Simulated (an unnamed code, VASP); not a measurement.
# Two plane-wave programs on Cs

```
Cs
1.0
    -2.88408    2.88408    2.88408
     2.88408   -2.88408    2.88408
     2.88408    2.88408   -2.88408
Cs
1
Direct
  0.00000 0.00000 0.00000
```

Alike in both runs: task single point; functional LDA; k mesh 6 × 6 × 6; occupations fermi-dirac, width 0.1 eV; no spin polarisation.

```csv
,VASP,unnamed code
version,VASP 6.6.1,unnamed code
potentials or method,"VASP PAW LDA potentials, release 64 (Cs_sv), cutoff 520 eV","plane waves (420 eV) with PAW, scalar-relativistic"
valence electrons in the cell,9,9
```

|  | VASP | unnamed code | unnamed code less VASP |
| --- | --- | --- | --- |
| pressure (GPa) | 0.0 | 0.0 | +0.01 |

LDA's correlation is that of Perdew and Zunger in VASP and of Perdew and Wang (1992) in the unnamed code.

Spin-orbit coupling is off throughout.

Time and hardware:

- unnamed code: 0.53 s of wall time on 2 threads of an Arm Neoverse V2, started by `dft run input.yaml --threads 2 --pin off --max-ram 5120MiB --backend cpu --events-out ev --progress --plain --runs-dir out`.

Each run was timed once on a shared host, so it is rough. A run may also have computed things that aren't shown. The unnamed code was a development build. These times show the scale of the cost.
